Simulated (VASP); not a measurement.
A run of VASP 6.6.1 is set up as follows.

INCAR

```
SYSTEM = SnO2
PREC = Accurate
ENCUT = 520
EDIFF = 1E-6
ISMEAR = -1
SIGMA = 0.02
LREAL = .FALSE.
LASPH = .TRUE.
NELM = 80
ALGO = Normal
ISIF = 2
LWAVE = .FALSE.
LCHARG = .FALSE.
GGA = PS
NBANDS = 35
```

The input KPOINTS:

```
regular mesh
0
G
  8 8 8
  0 0 0
```

File POSCAR:

```
SnO2
1.0
   -2.0058304399      2.0058304399      5.1244256083
    2.0058304399     -2.0058304399      5.1244256083
    2.0058304399      2.0058304399     -5.1244256083
Sn O
2 4
Direct
    0.7500000000      0.2500000000      0.5000000000
    0.0000000000      0.0000000000      0.0000000000
    0.7970898638      0.7970898638      0.0000000000
    0.9529101362      0.4529101362      0.5000000000
    0.2029101362      0.2029101362      0.0000000000
    0.5470898638      0.0470898638      0.5000000000
```

Potentials or basis: VASP PAW PBE potentials, release 64 (Sn_d, O).

Launch:

```console
$ cat potpaw_PBE.64/Sn_d/POTCAR potpaw_PBE.64/O/POTCAR > POTCAR
$ mpirun -np 1 vasp_std > vasp.out
```

(1) What does it give for the band gap on the k mesh?

(2) What does it give for the largest force?

Results:

(1) 1.53 eV (least direct gap 1.90 eV).

(2) 0.026 eV/Å.

Caveat: the PAW data sets were made with another functional, which shifts forces and pressure a little; spin-orbit coupling is left out, which moves the levels of the heavy elements.

The PBEsol single point behind this (6 atoms in its input) needed 3.1 min of wall time on one MPI rank of Intel Xeon Platinum 8488C (Sapphire Rapids). The host was shared, so the time is rough.
